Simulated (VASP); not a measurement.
# Ti (Fm-3m) in VASP: notebook

Ti is run at these levels: r2SCAN; tasks: single point.

Program: VASP 6.6.1. These are calculated values, not measurements. Logs are shortened: lines on timing, memory, paths and dates and some standing lists are left out, and cuts for length are marked.

### Step 1. The cell of the first run

It takes space group Fm-3m (No. 225, cubic). The conventional cell has a = 4.023 Å, b = 4.023 Å, c = 4.023 Å, α = 90.00°, β = 90.00°, γ = 90.00°. Within 3.7 Å of Ti (site symmetry m-3m) lie 12 Ti at 2.84 Å.

This isn't the form of Ti at room conditions, which is hcp.

### Step 2. Single point, r2SCAN

POSCAR reads:

```
Ti
1.0
    0.0000000000      2.0114229794      2.0114229794
    2.0114229794      0.0000000000      2.0114229794
    2.0114229794      2.0114229794      0.0000000000
Ti
1
Direct
    0.0000000000      0.0000000000      0.0000000000
```

INCAR.step1 reads:

```
SYSTEM = Ti
PREC = Accurate ; ENCUT = 520
ISMEAR = 0 ; SIGMA = 0.1
LREAL = .False. ; LASPH = .True.
NELM = 60 ; NBANDS = 12
GGA = PE ; ALGO = Normal
EDIFF = 1E-4 ; LWAVE = .True.
LCHARG = .False.
```

INCAR.step2 reads:

```
SYSTEM = Ti
PREC = Accurate ; ENCUT = 520
EDIFF = 1E-6 ; ISMEAR = 0
SIGMA = 0.1 ; LREAL = .False.
LASPH = .True. ; NELM = 60
ALGO = Normal ; ISIF = 2
LWAVE = .False. ; LCHARG = .False.
METAGGA = R2SCAN ; LMIXTAU = .True.
NBANDS = 12 ; ISTART = 1
```

KPOINTS reads:

```
regular mesh
0
Gamma
  18 18 18
  0 0 0
```

Potentials or basis: VASP PAW PBE potentials, release 64 (Ti_sv).

Started as:

```console
cat potpaw_PBE.64/Ti_sv/POTCAR > POTCAR
cp INCAR.step1 INCAR
mpirun -np 1 vasp_std > vasp.out
cp INCAR.step2 INCAR
mpirun -np 1 vasp_std > vasp.out
```

OUTCAR:

```text
SYSTEM = Ti
   PREC = Accurate
   ENCUT = 520
   EDIFF = 1E-6
   ISMEAR = 0
   LREAL = .False.
   LASPH = .True.
   NELM = 60
   ISIF = 2
   METAGGA = R2SCAN
   ISTART = 1

 ion  position               nearest neighbor table
   1  0.000  0.000  0.000-

  LATTYP: Found a face centered cubic cell.
 ALAT       =     4.0228459588

  Lattice vectors:

 A1 = (   0.0000000000,   2.0114229794,   2.0114229794)
 A2 = (   2.0114229794,   0.0000000000,   2.0114229794)
 A3 = (   2.0114229794,   2.0114229794,   0.0000000000)

Analysis of symmetry for initial positions (statically):
=====================================================================
 Subroutine PRICEL returns:
 Original cell was already a primitive cell.

 Routine SETGRP: Setting up the symmetry group for a
 face centered cubic supercell.

 Subroutine GETGRP returns: Found 48 space group operations
 (whereof 48 operations were pure point group operations)
 out of a pool of 48 trial point group operations.

The static configuration has the point symmetry O_h .

Analysis of symmetry for dynamics (positions and initial velocities):
=====================================================================
 Subroutine PRICEL returns:
 Original cell was already a primitive cell.

 Routine SETGRP: Setting up the symmetry group for a
 face centered cubic supercell.

 Subroutine GETGRP returns: Found 48 space group operations
 (whereof 48 operations were pure point group operations)
 out of a pool of 48 trial point group operations.

The dynamic configuration has the point symmetry O_h .

 Subroutine INISYM returns: Found 48 space group operations
 (whereof 48 operations are pure point group operations),
 and found     1 'primitive' translations

----------------------------------------------------------------------------------------

                                     Primitive cell

  volume of cell :      16.2757

  direct lattice vectors                    reciprocal lattice vectors
     0.000000000  2.011422979  2.011422979    -0.248580237  0.248580237  0.248580237
     2.011422979  0.000000000  2.011422979     0.248580237 -0.248580237  0.248580237
     2.011422979  2.011422979  0.000000000     0.248580237  0.248580237 -0.248580237

  length of vectors
     2.844581657  2.844581657  2.844581657     0.430553599  0.430553599  0.430553599

  position of ions in fractional coordinates (direct lattice)
     0.000000000  0.000000000  0.000000000

  ion indices of the primitive-cell ions
   primitive index   ion index
                 1           1

----------------------------------------------------------------------------------------

 KPOINTS: regular mesh

Automatic generation of k-mesh.
 Grid dimensions read from file:
 generate k-points for:   18   18   18

 Generating k-lattice:

  Cartesian coordinates                     Fractional coordinates (reciprocal lattice)
    -0.013810013  0.013810013  0.013810013     0.055555556  0.000000000  0.000000000
     0.013810013 -0.013810013  0.013810013     0.000000000  0.055555556  0.000000000
     0.013810013  0.013810013 -0.013810013     0.000000000  0.000000000  0.055555556

  Length of vectors
     0.023919644  0.023919644  0.023919644

  Shift w.r.t. Gamma in fractional coordinates (k-lattice)
     0.000000000  0.000000000  0.000000000

 Subroutine IBZKPT returns following result:
 ===========================================

 Found    195 irreducible k-points:

 Following reciprocal coordinates:
            Coordinates               Weight
  0.000000  0.000000  0.000000      1.000000
  0.055556  0.000000  0.000000      8.000000
  0.111111  0.000000  0.000000      8.000000
  0.166667  0.000000  0.000000      8.000000
  0.222222  0.000000  0.000000      8.000000
  0.277778  0.000000  0.000000      8.000000
[... 16 lines left out ...]
 -0.277778  0.055556  0.000000     24.000000
 -0.222222  0.055556  0.000000     24.000000
 [... further k-points ...]
   k-points           NKPTS =    195   k-points in BZ     NKDIM =    195   number of bands    NBANDS=     12
   number of dos      NEDOS =    301   number of ions     NIONS =      1
   total plane-waves  NPLWV =  13824
   dimension x,y,z NGX =    24 NGY =   24 NGZ =   24
   dimension x,y,z NGXF=    48 NGYF=   48 NGZF=   48
   ions per type =               1
   NGX,Y,Z   is equivalent  to a cutoff of  14.03, 14.03, 14.03 a.u.
   NGXF,Y,Z  is equivalent  to a cutoff of  28.05, 28.05, 28.05 a.u.
 SYSTEM =  Ti
   PREC   = accura    normal or accurate (medium, high low for compatibility)
   ISTART =      1    job   : 0-new  1-cont  2-samecut
   ICHARG =      0    charge: 1-file 2-atom 10-const
   ISPIN  =      1    spin polarized calculation?
   LNONCOLLINEAR =      F non collinear calculations
   LSORBIT =      F    spin-orbit coupling
   LASPH  =      T    aspherical Exc in radial PAW
   ENCUT  =  520.0 eV  38.22 Ry    6.18 a.u.   5.29  5.29  5.29*2*pi/ulx,y,z
   NELM   =     60;   NELMIN=  2; NELMDL=  0     # of ELM steps
   EDIFF  = 0.1E-05   stopping-criterion for ELM
   LREAL  =      F    real-space projection
   EDIFFG = 0.1E-04   stopping-criterion for IOM
   NSW    =      0    number of steps for IOM
   IBRION =     -1    ionic relax: 0-MD 1-quasi-New 2-CG
   NFREE  =      0    steps in history (QN), initial steepest desc. (CG)
   ISIF   =      2    stress and relaxation
   ISYM   =      2    0-nonsym 1-usesym 2-fastsym
   POTIM  = 0.5000    time-step for ionic-motion
   TEBEG  =    0.0;   TEEND  =   0.0 temperature during run
   PSTRESS=    0.0 pullay stress
   NELECT =      12.0000    total number of electrons
   NUPDOWN=      -1.0000    fix difference up-down
   EMIN   =  10.00;   EMAX   =-10.00  energy-range for DOS
   EFERMI =   0.00;   METHOD = LEGACY
   ISMEAR =     0;   SIGMA  =   0.10  broadening in eV -4-tet -1-fermi 0-gaus
   EFERMI_NEDOS =   21; number of points for ismear=-14 and -15
   IALGO  =     38    algorithm
   IMIX   =      4    mixing-type and parameters
     AMIX     =   0.40;   BMIX     =  1.00
     AMIX_MAG =   1.60;   BMIX_MAG =  1.00
  volume/ion in A,a.u.               =      16.28       109.83
  Fermi-wavevector in a.u.,A,eV,Ry     =   1.478956  2.794821 29.760160  2.187310
  Thomas-Fermi vector in A             =   2.593173
   LORBIT       =      0    0 simple, 1 ext, 2 COOP (PROOUT), +10 PAW based schemes
   METAGGA = R2SCAN    functional components
   LHFCALC =     F    Hartree Fock is set to
   AEXX    =    0.0000 exact exchange contribution
   IVDW    =     0    specifies the selected vdW correction
   LEPSILON=     F    determine dielectric tensor
   LRPA    =     F    only Hartree local field effects (RPA)
 non-spin polarized calculation
 Gauss-broadening in eV      SIGMA  =   0.10
  energy-cutoff  :      520.00
  volume of cell :       16.28
 maximum number of plane-waves:       452
 NGX is ok and might be reduce to    24

 number of electron      12.0000000 magnetization

 Free energy of the ion-electron system (eV)
  ---------------------------------------------------
  ext. energy  EPLUGINS =         0.00000000
  ---------------------------------------------------
  free energy    TOTEN  =       -12.85394130 eV

  energy without entropy =      -12.84661653  energy(sigma->0) =      -12.85027891

 E-fermi :   8.9514     XC(G=0): -12.7486

 val. band max:        8.9511117470   @ k =   0.2778   0.0000   0.0000
 cond. band min:       8.9609214566   @ k =  -0.3889   0.3889   0.1667
 fundamental gap:      0.0098097095
 Fermi energy:         8.9514461105

 k-point     1 :       0.0000    0.0000    0.0000
  band No.  band energies     occupation
      1     -49.9741      2.00000
      2     -24.6950      2.00000
      3     -24.6949      2.00000
      4     -24.6949      2.00000
      5       2.3404      2.00000
      6       9.9949      0.00000
      7       9.9949      0.00000
      8       9.9949      0.00000
      9      11.9531      0.00000
     10      11.9531      0.00000
     11      25.0818      0.00000
     12      30.3126      0.00000

 k-point     2 :       0.0556    0.0000    0.0000
  band No.  band energies     occupation
      1     -49.9692      2.00000
      2     -24.7220      2.00000
      3     -24.6983      2.00000
      4     -24.6982      2.00000
      5       2.4508      2.00000
      6       9.9197      0.00000
      7      10.0360      0.00000
      8      10.0360      0.00000
      9      11.9244      0.00000
     10      11.9244      0.00000
     11      25.1892      0.00000
     12      29.4082      0.00000

 k-point     3 :       0.1111    0.0000    0.0000
  band No.  band energies     occupation
      1     -49.9548      2.00000
      2     -24.7995      2.00000
      3     -24.7076      2.00000
      4     -24.7076      2.00000
      5       2.7743      2.00000
      6       9.7148      0.00000
      7      10.1436      0.00000
      8      10.1436      0.00000
      9      11.8584      0.00000
     10      11.8584      0.00000
     11      25.4157      0.00000
     12      27.7935      0.00000
[... 286 lines left out ...]
 k-point    23 :      -0.2778    0.0556    0.0000
  band No.  band energies     occupation
      1     -49.8642      2.00000
      2     -25.2554      2.00000
      3     -24.7930      2.00000
      4     -24.7559      2.00000
      5       4.9703      2.00000
      6       8.8658      1.77416
      7      10.1629      0.00000
      8      10.2933      0.00000
      9      11.9712      0.00000
     10      12.5307      0.00000
     11      21.8923      0.00000
     12      25.5978      0.00000

 k-point    24 :      -0.2222    0.0556    0.0000
  band No.  band energies     occupation
      1     -49.8927      2.00000
      2     -25.1120      2.00000
      3     -24.7737      2.00000
      4     -24.7368      2.00000
      5       4.2596      2.00000
      6       9.0201      0.33129
      7      10.2718      0.00000
      8      10.3875      0.00000
      9      11.6844      0.00000
     10      12.2327      0.00000
     11      23.4522      0.00000
     12      25.9965      0.00000

 [... further k-points ...]

------------------------ aborting loop because EDIFF is reached ----------------------------------------

  FORCE on cell =-STRESS in cart. coord.  units (eV):
  Direction    XX          YY          ZZ          XY          YZ          ZX
  --------------------------------------------------------------------------------------
  -------------------------------------------------------------------------------------
  Total        0.8605144      0.8605144      0.8605144     -0.0000000      0.0000000      0.0000000
  in kB       84.7087954     84.7087954     84.7087954     -0.0000000      0.0000000      0.0000000
  external PRESSURE =      84.7087954 kB  Pullay stress =       0.0000000 kB

 VOLUME and BASIS-vectors are now :
 -----------------------------------------------------------------------------
  energy-cutoff  :      520.00
  volume of cell :       16.28
      direct lattice vectors                 reciprocal lattice vectors
     0.000000000  2.011422979  2.011422979    -0.248580237  0.248580237  0.248580237
     2.011422979  0.000000000  2.011422979     0.248580237 -0.248580237  0.248580237
     2.011422979  2.011422979  0.000000000     0.248580237  0.248580237 -0.248580237

 POSITION                                       TOTAL-FORCE (eV/Angst)
 -----------------------------------------------------------------------------------
      0.00000      0.00000      0.00000         0.000000      0.000000     -0.000000
 -----------------------------------------------------------------------------------
    total drift:                                0.000000     -0.000000     -0.000000

  FREE ENERGIE OF THE ION-ELECTRON SYSTEM (eV)
  ---------------------------------------------------
  free  energy   TOTEN  =       -12.8539413020 eV

  energy  without entropy=      -12.8466165266  energy(sigma->0) =      -12.85027891
```

It took 1.7 min on 1 thread of Intel Xeon 6975P-C (Granite Rapids), shared host; peak memory 0.17 GiB.

Results:

| Quantity | Value |
| --- | --- |
| Free energy | -12.8539 eV |
| Pressure | 8.5 GPa |
| Band gap on the k mesh | zero (bands 6 and 7 overlap by 1.51 eV) |

Caveat: the cell stands under pressure; the PAW data sets were made with another functional, which shifts forces and pressure a little.

(Part 1 of 2 ends here.)
